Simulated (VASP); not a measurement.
# SnB26As27 (a cell with a defect) in VASP: relaxation of the atoms with PBE

Aim: the relaxation of the atoms of SnB26As27 (a cell with a defect) with PBE.

Program: VASP 6.6.1. These are calculated values, not measurements. Logs are shortened: lines on timing, memory, paths and dates and some standing lists are left out, and cuts for length are marked.

**1. The cell of the first run**

The cell holds a defect, 54 atoms: a = 10.134 Å, b = 10.134 Å, c = 10.134 Å, α = 60.00°, β = 60.00°, γ = 60.00°.

**2. Relaxation of the atoms, PBE**

The input, INCAR:

```
SYSTEM = SnB26As27
PREC = Accurate ; ENCUT = 520
EDIFF = 1E-6 ; ISMEAR = -1
SIGMA = 0.01 ; LREAL = Auto
LASPH = .TRUE. ; NELM = 80
ALGO = Normal ; ISIF = 2
LWAVE = .FALSE. ; LCHARG = .FALSE.
GGA = PE ; IBRION = 2
NSW = 60 ; EDIFFG = -0.03
NELECT = 226.0 ; LUSENCCL = .FALSE.
```

The input, KPOINTS:

```
regular mesh
0
G
  2 2 2
  0 0 0
```

The input, POSCAR:

```
SnB26As27
1.0
    0.0000000000      7.1655000000      7.1655000000
    7.1655000000      0.0000000000      7.1655000000
    7.1655000000      7.1655000000      0.0000000000
Sn B As
1 26 27
Direct
    0.0000000000      0.0000000000      0.0000000000
    0.0000000000      0.0000000000      0.3333333333
    0.0000000000      0.0000000000      0.6666666667
    0.0000000000      0.3333333333      0.0000000000
    0.0000000000      0.3333333333      0.3333333333
    0.0000000000      0.3333333333      0.6666666667
    0.0000000000      0.6666666667      0.0000000000
    0.0000000000      0.6666666667      0.3333333333
    0.0000000000      0.6666666667      0.6666666667
    0.3333333333      0.0000000000      0.0000000000
    0.3333333333      0.0000000000      0.3333333333
    0.3333333333      0.0000000000      0.6666666667
    0.3333333333      0.3333333333      0.0000000000
    0.3333333333      0.3333333333      0.3333333333
    0.3333333333      0.3333333333      0.6666666667
    0.3333333333      0.6666666667      0.0000000000
    0.3333333333      0.6666666667      0.3333333333
    0.3333333333      0.6666666667      0.6666666667
    0.6666666667      0.0000000000      0.0000000000
    0.6666666667      0.0000000000      0.3333333333
    0.6666666667      0.0000000000      0.6666666667
    0.6666666667      0.3333333333      0.0000000000
    0.6666666667      0.3333333333      0.3333333333
    0.6666666667      0.3333333333      0.6666666667
    0.6666666667      0.6666666667      0.0000000000
    0.6666666667      0.6666666667      0.3333333333
    0.6666666667      0.6666666667      0.6666666667
    0.0833333333      0.0833333333      0.0833333333
    0.0833333333      0.0833333333      0.4166666667
    0.0833333333      0.0833333333      0.7500000000
    0.0833333333      0.4166666667      0.0833333333
    0.0833333333      0.4166666667      0.4166666667
    0.0833333333      0.4166666667      0.7500000000
    0.0833333333      0.7500000000      0.0833333333
    0.0833333333      0.7500000000      0.4166666667
    0.0833333333      0.7500000000      0.7500000000
    0.4166666667      0.0833333333      0.0833333333
    0.4166666667      0.0833333333      0.4166666667
    0.4166666667      0.0833333333      0.7500000000
    0.4166666667      0.4166666667      0.0833333333
    0.4166666667      0.4166666667      0.4166666667
    0.4166666667      0.4166666667      0.7500000000
    0.4166666667      0.7500000000      0.0833333333
    0.4166666667      0.7500000000      0.4166666667
    0.4166666667      0.7500000000      0.7500000000
    0.7500000000      0.0833333333      0.0833333333
    0.7500000000      0.0833333333      0.4166666667
    0.7500000000      0.0833333333      0.7500000000
    0.7500000000      0.4166666667      0.0833333333
    0.7500000000      0.4166666667      0.4166666667
    0.7500000000      0.4166666667      0.7500000000
    0.7500000000      0.7500000000      0.0833333333
    0.7500000000      0.7500000000      0.4166666667
    0.7500000000      0.7500000000      0.7500000000
```

Potentials or basis: VASP PAW PBE potentials, release 64 (Sn_d, B, As).

On the command line:

```bash
> cat potpaw_PBE.64/Sn_d/POTCAR potpaw_PBE.64/B/POTCAR potpaw_PBE.64/As/POTCAR > POTCAR
> mpirun -np 1 vasp_std > vasp.out
```

OUTCAR:

```text
SYSTEM = SnB26As27
   PREC = Accurate
   ENCUT = 520
   EDIFF = 1E-6
   ISMEAR = -1
   LREAL = Auto
   LASPH = .TRUE.
   NELM = 80
   ISIF = 2
   GGA = PE
   IBRION = 2
   NSW = 60
   EDIFFG = -0.03
   NELECT = 226.0

 ion  position               nearest neighbor table
   1  0.000  0.000  0.000-  28 2.07  30 2.07  34 2.07  46 2.07
   2  0.000  0.000  0.333-  28 2.07  29 2.07  35 2.07  47 2.07
   3  0.000  0.000  0.667-  30 2.07  29 2.07  36 2.07  48 2.07
   4  0.000  0.333  0.000-  28 2.07  31 2.07  33 2.07  49 2.07
   5  0.000  0.333  0.333-  29 2.07  31 2.07  50 2.07  32 2.07
   6  0.000  0.333  0.667-  30 2.07  32 2.07  33 2.07  51 2.07
[... 46 lines left out ...]
  53  0.750  0.750  0.417-   8 2.07  20 2.07  26 2.07  27 2.07
  54  0.750  0.750  0.750-  27 2.07  21 2.07  25 2.07   9 2.07

  LATTYP: Found a face centered cubic cell.
 ALAT       =    14.3310000000

  Lattice vectors:

 A1 = (   0.0000000000,   7.1655000000,   7.1655000000)
 A2 = (   7.1655000000,   0.0000000000,   7.1655000000)
 A3 = (   7.1655000000,   7.1655000000,   0.0000000000)

Analysis of symmetry for initial positions (statically):
=====================================================================
 Subroutine PRICEL returns:
 Original cell was already a primitive cell.

 Routine SETGRP: Setting up the symmetry group for a
 face centered cubic supercell.

 Subroutine GETGRP returns: Found 24 space group operations
 (whereof 24 operations were pure point group operations)
 out of a pool of 48 trial point group operations.

The static configuration has the point symmetry T_d .

Analysis of symmetry for dynamics (positions and initial velocities):
=====================================================================
 Subroutine PRICEL returns:
 Original cell was already a primitive cell.

 Routine SETGRP: Setting up the symmetry group for a
 face centered cubic supercell.

 Subroutine GETGRP returns: Found 24 space group operations
 (whereof 24 operations were pure point group operations)
 out of a pool of 48 trial point group operations.

The dynamic configuration has the point symmetry T_d .

 Subroutine INISYM returns: Found 24 space group operations
 (whereof 24 operations are pure point group operations),
 and found     1 'primitive' translations

----------------------------------------------------------------------------------------

                                     Primitive cell

  volume of cell :     735.8165

  direct lattice vectors                    reciprocal lattice vectors
     0.000000000  7.165500000  7.165500000    -0.069778801  0.069778801  0.069778801
     7.165500000  0.000000000  7.165500000     0.069778801 -0.069778801  0.069778801
     7.165500000  7.165500000  0.000000000     0.069778801  0.069778801 -0.069778801

  length of vectors
    10.133547281 10.133547281 10.133547281     0.120860429  0.120860429  0.120860429

  position of ions in fractional coordinates (direct lattice)
     0.000000000  0.000000000  0.000000000
     0.000000000  0.000000000  0.333333333
     0.000000000  0.000000000  0.666666667
     0.000000000  0.333333333  0.000000000
     0.000000000  0.333333333  0.333333333
     0.000000000  0.333333333  0.666666667
[... 46 lines left out ...]
     0.750000000  0.750000000  0.416666667
     0.750000000  0.750000000  0.750000000

  ion indices of the primitive-cell ions
   primitive index   ion index
                 1           1
                 2           2
                 3           3
                 4           4
                 5           5
                 6           6
[... 46 lines left out ...]
                53          53
                54          54

----------------------------------------------------------------------------------------

 KPOINTS: regular mesh

Automatic generation of k-mesh.
 Grid dimensions read from file:
 generate k-points for:    2    2    2

 Generating k-lattice:

  Cartesian coordinates                     Fractional coordinates (reciprocal lattice)
    -0.034889401  0.034889401  0.034889401     0.500000000  0.000000000  0.000000000
     0.034889401 -0.034889401  0.034889401     0.000000000  0.500000000  0.000000000
     0.034889401  0.034889401 -0.034889401     0.000000000  0.000000000  0.500000000

  Length of vectors
     0.060430214  0.060430214  0.060430214

  Shift w.r.t. Gamma in fractional coordinates (k-lattice)
     0.000000000  0.000000000  0.000000000

 Subroutine IBZKPT returns following result:
 ===========================================

 Found      3 irreducible k-points:

 Following reciprocal coordinates:
            Coordinates               Weight
  0.000000  0.000000  0.000000      1.000000
  0.500000  0.000000  0.000000      4.000000
  0.500000  0.500000  0.000000      3.000000
   k-points           NKPTS =      3   k-points in BZ     NKDIM =      3   number of bands    NBANDS=    141
   number of dos      NEDOS =    301   number of ions     NIONS =     54
   total plane-waves  NPLWV = 512000
   dimension x,y,z NGX =    80 NGY =   80 NGZ =   80
   dimension x,y,z NGXF=   160 NGYF=  160 NGZF=  160
   ions per type =               1  26  27
   NGX,Y,Z   is equivalent  to a cutoff of  13.12, 13.12, 13.12 a.u.
   NGXF,Y,Z  is equivalent  to a cutoff of  26.25, 26.25, 26.25 a.u.
 SYSTEM =  SnB26As27
   PREC   = accura    normal or accurate (medium, high low for compatibility)
   ISTART =      0    job   : 0-new  1-cont  2-samecut
   ICHARG =      2    charge: 1-file 2-atom 10-const
   ISPIN  =      1    spin polarized calculation?
   LNONCOLLINEAR =      F non collinear calculations
   LSORBIT =      F    spin-orbit coupling
   LASPH  =      T    aspherical Exc in radial PAW
   ENCUT  =  520.0 eV  38.22 Ry    6.18 a.u.  18.84 18.84 18.84*2*pi/ulx,y,z
   NELM   =     80;   NELMIN=  2; NELMDL= -5     # of ELM steps
   EDIFF  = 0.1E-05   stopping-criterion for ELM
   LREAL  =      T    real-space projection
   EDIFFG = -.3E-01   stopping-criterion for IOM
   NSW    =     60    number of steps for IOM
   IBRION =      2    ionic relax: 0-MD 1-quasi-New 2-CG
   NFREE  =      1    steps in history (QN), initial steepest desc. (CG)
   ISIF   =      2    stress and relaxation
   ISYM   =      2    0-nonsym 1-usesym 2-fastsym
   POTIM  = 0.5000    time-step for ionic-motion
   TEBEG  =    0.0;   TEEND  =   0.0 temperature during run
   PSTRESS=    0.0 pullay stress
   NELECT =     226.0000    total number of electrons
   NUPDOWN=      -1.0000    fix difference up-down
   EMIN   =  10.00;   EMAX   =-10.00  energy-range for DOS
   EFERMI =   0.00;   METHOD = LEGACY
   ISMEAR =    -1;   SIGMA  =   0.01  broadening in eV -4-tet -1-fermi 0-gaus
   EFERMI_NEDOS =   21; number of points for ismear=-14 and -15
   IALGO  =     38    algorithm
   IMIX   =      4    mixing-type and parameters
     AMIX     =   0.40;   BMIX     =  1.00
     AMIX_MAG =   1.60;   BMIX_MAG =  1.00
  volume/ion in A,a.u.               =      13.63        91.95
  Fermi-wavevector in a.u.,A,eV,Ry     =   1.104556  2.087309 16.599711  1.220044
  Thomas-Fermi vector in A             =   2.241031
   LORBIT       =      0    0 simple, 1 ext, 2 COOP (PROOUT), +10 PAW based schemes
   GGA     = PE    functional components
   LHFCALC =     F    Hartree Fock is set to
   AEXX    =    0.0000 exact exchange contribution
   IVDW    =     0    specifies the selected vdW correction
   LEPSILON=     F    determine dielectric tensor
   LRPA    =     F    only Hartree local field effects (RPA)
 conjugate gradient relaxation of ions
 non-spin polarized calculation
  energy-cutoff  :      520.00
  volume of cell :      735.82
 maximum number of plane-waves:     19902
 NGX is ok and might be reduce to    80

--------------------------------------- Ionic step        1  -------------------------------------------

 number of electron     226.0000004 magnetization

 Free energy of the ion-electron system (eV)
  ---------------------------------------------------
  ext. energy  EPLUGINS =         0.00000000
  ---------------------------------------------------
  free energy    TOTEN  =      -299.79992734 eV

  energy without entropy =     -299.79992734  energy(sigma->0) =     -299.79992734

------------------------ aborting loop because EDIFF is reached ----------------------------------------

  FORCE on cell =-STRESS in cart. coord.  units (eV):
  Direction    XX          YY          ZZ          XY          YZ          ZX
  --------------------------------------------------------------------------------------
  -------------------------------------------------------------------------------------
  Total       44.1775421     44.1775421     44.1775421      0.0000000     -0.0000000      0.0000000
  in kB       96.1928152     96.1928152     96.1928152      0.0000000     -0.0000000      0.0000000
  external PRESSURE =      96.1928152 kB  Pullay stress =       0.0000000 kB
[... 689 lines left out ...]
  energy  without entropy=     -307.3625567552  energy(sigma->0) =     -307.36255676

--------------------------------------- Ionic step        9  -------------------------------------------

 number of electron     226.0000002 magnetization

 Free energy of the ion-electron system (eV)
  ---------------------------------------------------
  ext. energy  EPLUGINS =         0.00000000
  ---------------------------------------------------
  free energy    TOTEN  =      -307.36292656 eV

  energy without entropy =     -307.36292656  energy(sigma->0) =     -307.36292656

 E-fermi :   6.8345     XC(G=0): -10.6529

 val. band max:        6.5191497381   @ k =   0.0000   0.0000   0.0000
 cond. band min:       7.5963445975   @ k =   0.0000   0.0000   0.0000
 fundamental gap:      1.0771948593
 Fermi energy:         6.8345201059

 k-point     1 :       0.0000    0.0000    0.0000
  band No.  band energies     occupation
      1     -15.3551      2.00000
      2     -15.3551      2.00000
      3     -15.3551      2.00000
      4     -15.2439      2.00000
      5     -15.2439      2.00000
      6      -9.0804      2.00000
[... 117 lines left out ...]
    124       8.8206      0.00000
    125       8.8206      0.00000

 k-point     2 :       0.5000    0.0000    0.0000
  band No.  band energies     occupation
      1     -15.3551      2.00000
      2     -15.3551      2.00000
      3     -15.3551      2.00000
      4     -15.2439      2.00000
      5     -15.2439      2.00000
      6      -8.6773      2.00000
[... 117 lines left out ...]
    124       9.1719      0.00000
    125       9.1719      0.00000

 k-point     3 :       0.5000    0.5000    0.0000
  band No.  band energies     occupation
      1     -15.3551      2.00000
      2     -15.3551      2.00000
      3     -15.3551      2.00000
      4     -15.2439      2.00000
      5     -15.2439      2.00000
      6      -8.5040      2.00000
[... 117 lines left out ...]
    124       9.5222      0.00000
    125       9.5754      0.00000
 [bands above 125 left out]

------------------------ aborting loop because EDIFF is reached ----------------------------------------

  FORCE on cell =-STRESS in cart. coord.  units (eV):
  Direction    XX          YY          ZZ          XY          YZ          ZX
  --------------------------------------------------------------------------------------
  -------------------------------------------------------------------------------------
  Total       27.7493442     27.7493442     27.7493442      0.0000000      0.0000000     -0.0000000
  in kB       60.4218210     60.4218210     60.4218210      0.0000000      0.0000000     -0.0000000
  external PRESSURE =      60.4218210 kB  Pullay stress =       0.0000000 kB
[... 69 lines left out ...]
  FREE ENERGIE OF THE ION-ELECTRON SYSTEM (eV)
  ---------------------------------------------------
  free  energy   TOTEN  =      -307.3629265564 eV

  energy  without entropy=     -307.3629265564  energy(sigma->0) =     -307.36292656

 reached required accuracy - stopping structural energy minimisation
```

Wall time 12 min (1 × NVIDIA H100 80GB with 1 thread of Intel Xeon Platinum 8481C at 2.70GHz (Sapphire Rapids), shared host); peak memory 1.8 GiB.

What came out:

* Free energy: -307.3629 eV
* Energy gained by relaxing: 140.1 meV/atom
* Ionic steps: 9
* Largest force after relaxing: 0.012 eV/Å

Forces in eV/Å, atoms in the order of the input:
```
Sn   0.000  0.000  0.000
B    0.000  0.000  0.007
B    0.000  0.000  0.007
B    0.000  0.007  0.000
B    0.007 -0.007 -0.007
B   -0.007  0.000  0.000
B    0.000  0.007  0.000
B   -0.007  0.000  0.000
B    0.000  0.000  0.000
B    0.007  0.000  0.000
B   -0.007  0.007 -0.007
B    0.000 -0.007  0.000
B   -0.007 -0.007  0.007
B    0.007  0.007  0.007
B    0.000  0.000  0.011
B    0.000  0.000 -0.007
B    0.000  0.011  0.000
B   -0.011  0.000  0.000
B    0.007  0.000  0.000
B    0.000 -0.007  0.000
B    0.000  0.000  0.000
B    0.000  0.000 -0.007
B    0.011  0.000  0.000
B    0.000 -0.011  0.000
B    0.000  0.000  0.000
B    0.000  0.000 -0.011
B    0.000  0.000  0.000
As   0.002  0.002  0.002
As   0.000  0.000  0.003
As  -0.002 -0.002  0.002
As   0.000  0.003  0.000
As  -0.003  0.000  0.000
As   0.005 -0.005 -0.004
As  -0.002  0.002 -0.002
As   0.005 -0.004 -0.005
As   0.004 -0.005 -0.005
As   0.003  0.000  0.000
As   0.000 -0.003  0.000
As  -0.005  0.005 -0.004
As   0.000  0.000 -0.003
As  -0.004 -0.004 -0.004
As   0.004  0.004 -0.004
As  -0.005 -0.004  0.005
As   0.004 -0.004  0.004
As   0.004  0.005  0.005
As   0.002 -0.002 -0.002
As  -0.004  0.005 -0.005
As  -0.005  0.004 -0.005
As  -0.004 -0.005  0.005
As  -0.004  0.004  0.004
As   0.005  0.004  0.005
As  -0.005 -0.005  0.004
As   0.005  0.005  0.004
As   0.000  0.000  0.000
```

The path:
```csv
step,energy change (eV),largest force (eV/Å),pressure (GPa)
1,0.0000,13.1980,9.62
2,-4.0203,4.0908,6.15
3,-7.2330,1.0213,6.15
4,-7.2328,1.0329,6.13
5,-7.5420,0.2088,6.05
6,-7.5429,0.1776,6.05
7,-7.5617,0.0490,6.04
8,-7.5626,0.0336,6.04
9,-7.5630,0.0116,6.04
```

Final structure:
```cif
data_structure
_symmetry_space_group_name_H-M 'P 1'
_symmetry_Int_Tables_number 1
_cell_length_a 10.1335
_cell_length_b 10.1335
_cell_length_c 10.1335
_cell_angle_alpha 60.000
_cell_angle_beta 60.000
_cell_angle_gamma 60.000
_cell_volume 735.82
loop_
_atom_site_label
_atom_site_type_symbol
_atom_site_fract_x
_atom_site_fract_y
_atom_site_fract_z
_atom_site_occupancy
Sn1 Sn 0.00000 0.00000 0.00000 1
B1 B 0.99913 0.99913 0.33957 1
B2 B 0.99913 0.99913 0.66217 1
B3 B 0.99913 0.33957 0.99913 1
B4 B 0.99929 0.33357 0.33357 1
B5 B 0.99913 0.33957 0.66217 1
B6 B 0.99913 0.66217 0.99913 1
B7 B 0.99913 0.66217 0.33957 1
B8 B 0.99973 0.66676 0.66676 1
B9 B 0.33957 0.99913 0.99913 1
B10 B 0.33357 0.99929 0.33357 1
B11 B 0.33957 0.99913 0.66217 1
B12 B 0.33357 0.33357 0.99929 1
B13 B 0.33357 0.33357 0.33357 1
B14 B 0.33366 0.33366 0.66634 1
B15 B 0.33957 0.66217 0.99913 1
B16 B 0.33366 0.66634 0.33366 1
B17 B 0.33366 0.66634 0.66634 1
B18 B 0.66217 0.99913 0.99913 1
B19 B 0.66217 0.99913 0.33957 1
B20 B 0.66676 0.99973 0.66676 1
B21 B 0.66217 0.33957 0.99913 1
B22 B 0.66634 0.33366 0.33366 1
B23 B 0.66634 0.33366 0.66634 1
B24 B 0.66676 0.66676 0.99973 1
B25 B 0.66634 0.66634 0.33366 1
B26 B 0.66676 0.66676 0.66676 1
As1 As 0.09690 0.09690 0.09690 1
As2 As 0.08271 0.08271 0.41729 1
As3 As 0.09690 0.09690 0.70930 1
As4 As 0.08271 0.41729 0.08271 1
As5 As 0.08271 0.41729 0.41729 1
As6 As 0.08432 0.41676 0.74946 1
As7 As 0.09690 0.70930 0.09690 1
As8 As 0.08432 0.74946 0.41676 1
As9 As 0.08432 0.74946 0.74946 1
As10 As 0.41729 0.08271 0.08271 1
As11 As 0.41729 0.08271 0.41729 1
As12 As 0.41676 0.08432 0.74946 1
As13 As 0.41729 0.41729 0.08271 1
As14 As 0.41677 0.41677 0.41677 1
As15 As 0.41677 0.41677 0.74969 1
As16 As 0.41676 0.74946 0.08432 1
As17 As 0.41677 0.74969 0.41677 1
As18 As 0.41676 0.74946 0.74946 1
As19 As 0.70930 0.09690 0.09690 1
As20 As 0.74946 0.08432 0.41676 1
As21 As 0.74946 0.08432 0.74946 1
As22 As 0.74946 0.41676 0.08432 1
As23 As 0.74969 0.41677 0.41677 1
As24 As 0.74946 0.41676 0.74946 1
As25 As 0.74946 0.74946 0.08432 1
As26 As 0.74946 0.74946 0.41676 1
As27 As 0.75000 0.75000 0.75000 1
```

Levels at points of the mesh, in eV from the Fermi level:
```
           k point  band 110  band 111  band 112  band 113  band 114  band 115  band 116  band 117
(0.00, 0.00, 0.00)     -1.49     -0.32     -0.32     -0.32      0.76      0.84      0.84      0.84
(0.50, 0.00, 0.00)     -1.10     -1.10     -0.89     -0.89      1.11      1.33      1.33      1.42
(0.50, 0.50, 0.00)     -1.47     -1.21     -1.12     -1.12      0.91      0.96      1.80      1.87
```

Caveat: the cell carries a net charge on a neutralising background, which shifts energy and pressure; the cell is charged against a uniform background, so pressure and absolute levels hang on convention; spin-orbit coupling is left out, which moves the levels of the heavy elements.
